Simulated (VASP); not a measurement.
# CeO2 (fluorite type) (Fm-3m) in VASP: notebook, part 3 of 3

VASP 6.6.1. Earlier steps stand in the parts before.

## (4) Single point, r2SCAN

This run uses another cell than the first one, of 12.92 Å³/atom.

POSCAR

```
CeO2
1.0
    0.0000000000      2.6859551894      2.6859551894
    2.6859551894      0.0000000000      2.6859551894
    2.6859551894      2.6859551894      0.0000000000
Ce O
1 2
Direct
    0.0000000000      0.0000000000      0.0000000000
    0.2500000000      0.2500000000      0.2500000000
    0.7500000000      0.7500000000      0.7500000000
```

INCAR.step1

```
SYSTEM = CeO2
PREC     = Accurate       ! precision mode
ENCUT    = 520            ! plane-wave cutoff, eV
ISMEAR   = -1             ! smearing method
SIGMA    = 0.1            ! smearing width, eV
LREAL    = .False.        ! projectors in reciprocal space
LASPH    = .True.         ! aspherical terms in the spheres
NELM     = 100            ! most SCF steps
NBANDS   = 19             ! bands
GGA      = PE             ! functional
ALGO     = Normal         ! electronic algorithm
EDIFF    = 1E-4           ! SCF threshold, eV
LWAVE    = .True.         ! write WAVECAR
LCHARG   = .False.        ! write CHGCAR
```

INCAR.step2

```
SYSTEM = CeO2
PREC     = Accurate       ! precision mode
ENCUT    = 520            ! plane-wave cutoff, eV
EDIFF    = 1E-6           ! SCF threshold, eV
ISMEAR   = -1             ! smearing method
SIGMA    = 0.1            ! smearing width, eV
LREAL    = .False.        ! projectors in reciprocal space
LASPH    = .True.         ! aspherical terms in the spheres
NELM     = 100            ! most SCF steps
ALGO     = Normal         ! electronic algorithm
ISIF     = 2              ! what is computed and relaxed
LWAVE    = .False.        ! write WAVECAR
LCHARG   = .False.        ! write CHGCAR
METAGGA  = R2SCAN         ! meta-GGA
LMIXTAU  = .True.       
NBANDS   = 19             ! bands
ISTART   = 1
```

KPOINTS

```
Automatic mesh
0
Gamma
  11 11 11
  0 0 0
```

Potentials or basis: VASP PAW PBE potentials, release 64 (Ce, O).

On the command line:

```sh
> cat potpaw_PBE.64/Ce/POTCAR potpaw_PBE.64/O/POTCAR > POTCAR
> cp INCAR.step1 INCAR
> mpirun -np 1 vasp_std > vasp.out
> cp INCAR.step2 INCAR
> mpirun -np 1 vasp_std > vasp.out
```

OUTCAR:

```text
SYSTEM = CeO2
   PREC = Accurate
   ENCUT = 520
   EDIFF = 1E-6
   ISMEAR = -1
   LREAL = .False.
   LASPH = .True.
   NELM = 100
   ISIF = 2
   METAGGA = R2SCAN
   ISTART = 1

 ion  position               nearest neighbor table
   1  0.000  0.000  0.000-   3 2.33   3 2.33   3 2.33   2 2.33   3 2.33   2 2.33   2 2.33   2 2.33

   2  0.250  0.250  0.250-   1 2.33   1 2.33   1 2.33   1 2.33
   3  0.750  0.750  0.750-   1 2.33   1 2.33   1 2.33   1 2.33

  LATTYP: Found a face centered cubic cell.
 ALAT       =     5.3719103788

  Lattice vectors:

 A1 = (   0.0000000000,   2.6859551894,   2.6859551894)
 A2 = (   2.6859551894,   0.0000000000,   2.6859551894)
 A3 = (   2.6859551894,   2.6859551894,   0.0000000000)

Analysis of symmetry for initial positions (statically):
=====================================================================
 Subroutine PRICEL returns:
 Original cell was already a primitive cell.

 Routine SETGRP: Setting up the symmetry group for a
 face centered cubic supercell.

 Subroutine GETGRP returns: Found 48 space group operations
 (whereof 48 operations were pure point group operations)
 out of a pool of 48 trial point group operations.

The static configuration has the point symmetry O_h .

Analysis of symmetry for dynamics (positions and initial velocities):
=====================================================================
 Subroutine PRICEL returns:
 Original cell was already a primitive cell.

 Routine SETGRP: Setting up the symmetry group for a
 face centered cubic supercell.

 Subroutine GETGRP returns: Found 48 space group operations
 (whereof 48 operations were pure point group operations)
 out of a pool of 48 trial point group operations.

The dynamic configuration has the point symmetry O_h .

 Subroutine INISYM returns: Found 48 space group operations
 (whereof 48 operations are pure point group operations),
 and found     1 'primitive' translations

----------------------------------------------------------------------------------------

                                     Primitive cell

  volume of cell :      38.7549

  direct lattice vectors                    reciprocal lattice vectors
     0.000000000  2.685955189  2.685955189    -0.186153515  0.186153515  0.186153515
     2.685955189  0.000000000  2.685955189     0.186153515 -0.186153515  0.186153515
     2.685955189  2.685955189  0.000000000     0.186153515  0.186153515 -0.186153515

  length of vectors
     3.798514257  3.798514257  3.798514257     0.322427346  0.322427346  0.322427346

  position of ions in fractional coordinates (direct lattice)
     0.000000000  0.000000000  0.000000000
     0.250000000  0.250000000  0.250000000
     0.750000000  0.750000000  0.750000000

  ion indices of the primitive-cell ions
   primitive index   ion index
                 1           1
                 2           2
                 3           3

----------------------------------------------------------------------------------------

 KPOINTS: Automatic mesh

Automatic generation of k-mesh.
 Grid dimensions read from file:
 generate k-points for:   11   11   11

 Generating k-lattice:

  Cartesian coordinates                     Fractional coordinates (reciprocal lattice)
    -0.016923047  0.016923047  0.016923047     0.090909091  0.000000000  0.000000000
     0.016923047 -0.016923047  0.016923047     0.000000000  0.090909091  0.000000000
     0.016923047  0.016923047 -0.016923047     0.000000000  0.000000000  0.090909091

  Length of vectors
     0.029311577  0.029311577  0.029311577

  Shift w.r.t. Gamma in fractional coordinates (k-lattice)
     0.000000000  0.000000000  0.000000000

 Subroutine IBZKPT returns following result:
 ===========================================

 Found     56 irreducible k-points:

 Following reciprocal coordinates:
            Coordinates               Weight
  0.000000  0.000000  0.000000      1.000000
  0.090909  0.000000  0.000000      8.000000
  0.181818  0.000000  0.000000      8.000000
  0.272727  0.000000  0.000000      8.000000
  0.363636  0.000000  0.000000      8.000000
  0.454545  0.000000  0.000000      8.000000
[... 16 lines left out ...]
 -0.272727  0.181818  0.000000     24.000000
 -0.181818  0.181818  0.000000     12.000000
 [... further k-points ...]
   k-points           NKPTS =     56   k-points in BZ     NKDIM =     56   number of bands    NBANDS=     19
   number of dos      NEDOS =    301   number of ions     NIONS =      3
   total plane-waves  NPLWV =  21952
   dimension x,y,z NGX =    28 NGY =   28 NGZ =   28
   dimension x,y,z NGXF=    56 NGYF=   56 NGZF=   56
   ions per type =               1   2
   NGX,Y,Z   is equivalent  to a cutoff of  12.25, 12.25, 12.25 a.u.
   NGXF,Y,Z  is equivalent  to a cutoff of  24.51, 24.51, 24.51 a.u.
 SYSTEM =  CeO2
   PREC   = accura    normal or accurate (medium, high low for compatibility)
   ISTART =      1    job   : 0-new  1-cont  2-samecut
   ICHARG =      0    charge: 1-file 2-atom 10-const
   ISPIN  =      1    spin polarized calculation?
   LNONCOLLINEAR =      F non collinear calculations
   LSORBIT =      F    spin-orbit coupling
   LASPH  =      T    aspherical Exc in radial PAW
   ENCUT  =  520.0 eV  38.22 Ry    6.18 a.u.   7.06  7.06  7.06*2*pi/ulx,y,z
   NELM   =    100;   NELMIN=  2; NELMDL=  0     # of ELM steps
   EDIFF  = 0.1E-05   stopping-criterion for ELM
   LREAL  =      F    real-space projection
   EDIFFG = 0.1E-04   stopping-criterion for IOM
   NSW    =      0    number of steps for IOM
   IBRION =     -1    ionic relax: 0-MD 1-quasi-New 2-CG
   NFREE  =      0    steps in history (QN), initial steepest desc. (CG)
   ISIF   =      2    stress and relaxation
   ISYM   =      2    0-nonsym 1-usesym 2-fastsym
   POTIM  = 0.5000    time-step for ionic-motion
   TEBEG  =    0.0;   TEEND  =   0.0 temperature during run
   PSTRESS=    0.0 pullay stress
   NELECT =      24.0000    total number of electrons
   NUPDOWN=      -1.0000    fix difference up-down
   EMIN   =  10.00;   EMAX   =-10.00  energy-range for DOS
   EFERMI =   0.00;   METHOD = LEGACY
   ISMEAR =    -1;   SIGMA  =   0.10  broadening in eV -4-tet -1-fermi 0-gaus
   EFERMI_NEDOS =   21; number of points for ismear=-14 and -15
   IALGO  =     38    algorithm
   IMIX   =      4    mixing-type and parameters
     AMIX     =   0.40;   BMIX     =  1.00
     AMIX_MAG =   1.60;   BMIX_MAG =  1.00
  volume/ion in A,a.u.               =      12.92        87.18
  Fermi-wavevector in a.u.,A,eV,Ry     =   1.395414  2.636951 26.493004  1.947181
  Thomas-Fermi vector in A             =   2.518868
   LORBIT       =      0    0 simple, 1 ext, 2 COOP (PROOUT), +10 PAW based schemes
   METAGGA = R2SCAN    functional components
   LHFCALC =     F    Hartree Fock is set to
   AEXX    =    0.0000 exact exchange contribution
   IVDW    =     0    specifies the selected vdW correction
   LEPSILON=     F    determine dielectric tensor
   LRPA    =     F    only Hartree local field effects (RPA)
 non-spin polarized calculation
  energy-cutoff  :      520.00
  volume of cell :       38.75
 maximum number of plane-waves:      1054
   NGX = 15   NGY = 15   NGZ = 15

 number of electron      24.0000005 magnetization

 Free energy of the ion-electron system (eV)
  ---------------------------------------------------
  ext. energy  EPLUGINS =         0.00000000
  ---------------------------------------------------
  free energy    TOTEN  =       -53.99816582 eV

  energy without entropy =      -53.99815306  energy(sigma->0) =      -53.99815944

 E-fermi :   6.3905     XC(G=0): -12.1856

 val. band max:        5.3274509400   @ k =  -0.2727   0.2727   0.0000
 cond. band min:       7.6155615291   @ k =  -0.4545   0.0909   0.0000
 fundamental gap:      2.2881105891
 Fermi energy:         6.3905198726

 k-point     1 :       0.0000    0.0000    0.0000
  band No.  band energies     occupation
      1     -28.1926      2.00000
      2     -12.0322      2.00000
      3     -11.1510      2.00000
      4      -9.7885      2.00000
      5      -9.7885      2.00000
      6      -9.7885      2.00000
[... 11 lines left out ...]
     18       8.6457      0.00000
     19       8.6457      0.00000

 k-point     2 :       0.0909    0.0000    0.0000
  band No.  band energies     occupation
      1     -28.1733      2.00000
      2     -12.3259      2.00000
      3     -11.2134      2.00000
      4      -9.8108      2.00000
      5      -9.8107      2.00000
      6      -9.4951      2.00000
[... 476 lines left out ...]
 k-point    24 :      -0.1818    0.1818    0.0000
  band No.  band energies     occupation
      1     -28.0287      2.00000
      2     -13.4832      2.00000
      3     -12.1794      2.00000
      4      -9.9299      2.00000
      5      -9.3849      2.00000
      6      -8.3896      2.00000
[... 11 lines left out ...]
     18       8.3007      0.00000
     19       8.4307      0.00000

 [... further k-points ...]
[... 5 lines left out ...]
  --------------------------------------------------------------------------------------
  -------------------------------------------------------------------------------------
  Total        1.7569654      1.7569654      1.7569654      0.0000000     -0.0000000      0.0000000
  in kB       72.6352606     72.6352606     72.6352606      0.0000000     -0.0000000      0.0000000
  external PRESSURE =      72.6352606 kB  Pullay stress =       0.0000000 kB

 VOLUME and BASIS-vectors are now :
 -----------------------------------------------------------------------------
  energy-cutoff  :      520.00
  volume of cell :       38.75
      direct lattice vectors                 reciprocal lattice vectors
     0.000000000  2.685955189  2.685955189    -0.186153515  0.186153515  0.186153515
     2.685955189  0.000000000  2.685955189     0.186153515 -0.186153515  0.186153515
     2.685955189  2.685955189  0.000000000     0.186153515  0.186153515 -0.186153515

 POSITION                                       TOTAL-FORCE (eV/Angst)
 -----------------------------------------------------------------------------------
      0.00000      0.00000      0.00000         0.000000      0.000000     -0.000000
      1.34298      1.34298      1.34298         0.000000      0.000000      0.000000
      4.02893      4.02893      4.02893        -0.000000     -0.000000     -0.000000
 -----------------------------------------------------------------------------------
    total drift:                                0.000000      0.000000      0.000000

  FREE ENERGIE OF THE ION-ELECTRON SYSTEM (eV)
  ---------------------------------------------------
  free  energy   TOTEN  =       -53.9981658220 eV

  energy  without entropy=      -53.9981530631  energy(sigma->0) =      -53.99815944
```

It took 1.7 min on 1 thread of Intel Xeon 6975P-C (Granite Rapids), shared host; peak memory 0.21 GiB.

Results:

```
Free energy            : -53.9982 eV
Pressure               : 7.3 GPa
Band gap on the k mesh : 2.29 eV (least direct gap 2.38 eV)
```

Levels at points of the mesh, in eV from the valence-band top:
| k point | band 10 | band 11 | band 12 | band 13 | band 14 | band 15 |
| --- | --- | --- | --- | --- | --- | --- |
| (0.00, 0.00, 0.00) | -0.67 | -0.67 | -0.67 | 2.72 | 2.72 | 2.72 |

Caveat: the cell stands under pressure; the PAW data sets were made with another functional, which shifts forces and pressure a little; spin-orbit coupling is left out, which moves the levels of the heavy elements; an odd mesh through Γ misses points on the zone boundary, where band edges can lie. Spin polarisation is off, so any magnetic state and its effect on volume and gap are missing.
